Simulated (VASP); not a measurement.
W: single point with LDA

The system is W.

```
W
1.0
    -2.50877    1.73415    1.73415
     1.73415   -2.50877    1.73415
     1.73415    1.73415   -2.50877
W
1
Direct
  0.00000 0.00000 0.00000
```

| Property | Result |
| --- | --- |
| Program | VASP 6.6.1 |
| Task | single point |
| Functional | LDA |
| Potentials or basis | VASP PAW LDA potentials, release 64 (W_sv) |
| Cutoff | 520 eV |
| k mesh | 22 × 22 × 22 |
| Occupations | gaussian, width 0.15 eV |
| Spin | no spin polarisation |

The pressure is 285.7 GPa. The band gap on the k mesh is zero (bands 7 and 8 overlap by 8.66 eV).

Stress tensor (GPa, compression positive):
```
285.68 301.30 301.30
301.30 285.68 301.30
301.30 301.30 285.68
```

Levels at points of the mesh, in eV from the Fermi level:
```csv
k point,band 5,band 6,band 7,band 8,band 9,band 10
"(0.00, 0.00, 0.00)",-10.03,-4.53,-4.53,-4.21,7.81,14.38
"(0.50, 0.00, 0.00)",-10.40,-10.13,3.80,4.26,5.99,7.77
"(0.50, 0.50, 0.00)",-7.96,-5.50,-2.11,-1.83,1.25,6.85
"(0.50, 0.50, 0.50)",-10.47,-10.47,4.45,4.45,8.70,11.50
```

Run time: 4.9 min on 1 thread of Intel Xeon 6975P-C, on a shared host, peak memory 0.33 GiB.

Caveat: atoms lie so close that the PAW spheres overlap strongly, which falsifies energies and pressures; the cell stands under pressure; spin-orbit coupling is left out, which moves the levels of the heavy elements.
